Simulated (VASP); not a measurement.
Write the native input for VASP 6.6.1 that does the following.

```
Task                   : relaxation of shape and atoms at fixed volume
Functional             : PBEsol
Potentials or basis    : VASP PAW PBE potentials, release 64 (Cm, Cu_sv_GW, Si)
Cutoff                 : 700 eV
k mesh                 : 10 × 10 × 8
Occupations            : gaussian, width 0.05 eV
Spin                   : collinear spin
Starting moments       : [7.41, 0.0, 0.0] μB
Dipole correction      : no
Further INCAR settings : ALGO = Normal; EDIFF = 1e-07; IBRION = 2; EDIFFG = -0.01; NSW = 60; ISIF = 4
```

The structure of CmCuSi lies in POSCAR:

```
CmCuSi
1.0
    4.0283342456      0.0000000000      0.0000000000
   -2.0141671228      3.4886397916      0.0000000000
    0.0000000000      0.0000000000      3.9746056802
Cm Cu Si
1 1 1
Direct
    0.0000000000      0.0000000000      0.0000000000
    0.6666666667      0.3333333333      0.5000000000
    0.3333333333      0.6666666667      0.5000000000
```

The input as run:

INCAR

```
ALGO = Normal
EDIFF = 1E-7
EDIFFG = -0.01
ENCUT = 700
GGA = PS
GGA_COMPAT = F
IBRION = 2
ISIF = 4
ISMEAR = 0
ISPIN = 2
LASPH = T
LCHARG = F
LMAXMIX = 6
LORBIT = 11
LREAL = F
LWAVE = F
MAGMOM = 7.41 0 0
NELM = 200
NELMIN = 4
NSW = 60
PREC = Accurate
SIGMA = 0.05
```

KPOINTS

```
k-points
0
Gamma
  10 10 8
```

Potentials or basis: VASP PAW PBE potentials, release 64 (Cm, Cu_sv_GW, Si).

Launch:

```bash
$ cat potpaw_PBE.64/Cm/POTCAR potpaw_PBE.64/Cu_sv_GW/POTCAR potpaw_PBE.64/Si/POTCAR > POTCAR
$ mpirun -np 1 vasp_std > vasp.out
```

Results of the run:

```yaml
Energy_gained_by_relaxing: 0.3 meV/atom
Ionic_steps: 3
Pressure_after_relaxing: -1.3 GPa
Net_moment: 7.21 μB per cell
Site_moments: Cm +6.77; Cu +0.04; Si -0.06 μB
Valence_electrons_inside_the_program's_atomic_spheres: Cm 16.16; Cu 17.69; Si 1.69
```

Caveat: the magnetic or orbital state may not be the lowest; the PAW data sets were made with another functional, which shifts forces and pressure a little.

It took 32 min on 1 thread of AMD EPYC 7R13 Processor (Zen 3), with other jobs on the host, peak memory 0.49 GiB.
